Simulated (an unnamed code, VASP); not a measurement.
## Two plane-wave programs on Ge2Cl

```
Ge Cl
1.0
     4.20644    0.00000    0.00000
     0.00000    4.20644    0.00000
     0.00000    0.00000    6.41820
Ge Cl
4 2
Direct
  0.00000 0.00000 0.00000
  0.50000 0.50000 0.00000
  0.00000 0.50000 0.27000
  0.50000 0.00000 0.73000
  0.00000 0.50000 0.70000
  0.50000 0.00000 0.30000
```

Alike in both runs: task relaxation of cell and atoms; functional PBE; k mesh 4 × 4 × 4; occupations gaussian, width 0.1 eV; no spin polarisation.

|  | VASP | unnamed code |
| --- | --- | --- |
| version | VASP 6.6.1 | unnamed code |
| potentials or method | VASP PAW PBE potentials, release 64 (Ge_d, Cl), cutoff 600 eV | scalar-relativistic, plane waves, PAW |
| valence electrons in the cell | 70 | 70 |

The unnamed code gave:

```
gap on the k mesh at the Fermi level, each at its own relaxed structure (eV) : none
relaxed volume (Å³/atom)                                                     : 21.80
relaxed cell length with the largest relative difference (Å)                 : 7.288
```

Problem. Which values does VASP return?

Solution. gap on the k mesh at the Fermi level, each at its own relaxed structure (eV): none; relaxed volume (Å³/atom): 22.18; relaxed cell length with the largest relative difference (Å): 9.608.

A gap of «none» marks a metal or a gap that the smearing closes. One of these differences is far larger than is usual between the two programs; its cause wasn't traced.

The k mesh is coarse, so the values compare programs but aren't converged. Noted on VASP's run: the volume moved by over 15 %.

How long it took:

- unnamed code: 113 s of wall time on 1 thread of an Intel Xeon Platinum 8259CL (Skylake/Cascade Lake), started by `dft run input.yaml --threads 1 --pin off --max-ram 2560MiB --backend cpu --events-out ev --progress --plain --runs-dir out`.

Each time is that of a single run on a shared host, so it is rough. The unnamed code's time covers its whole relaxation, of 15 steps. The unnamed code was a development build.
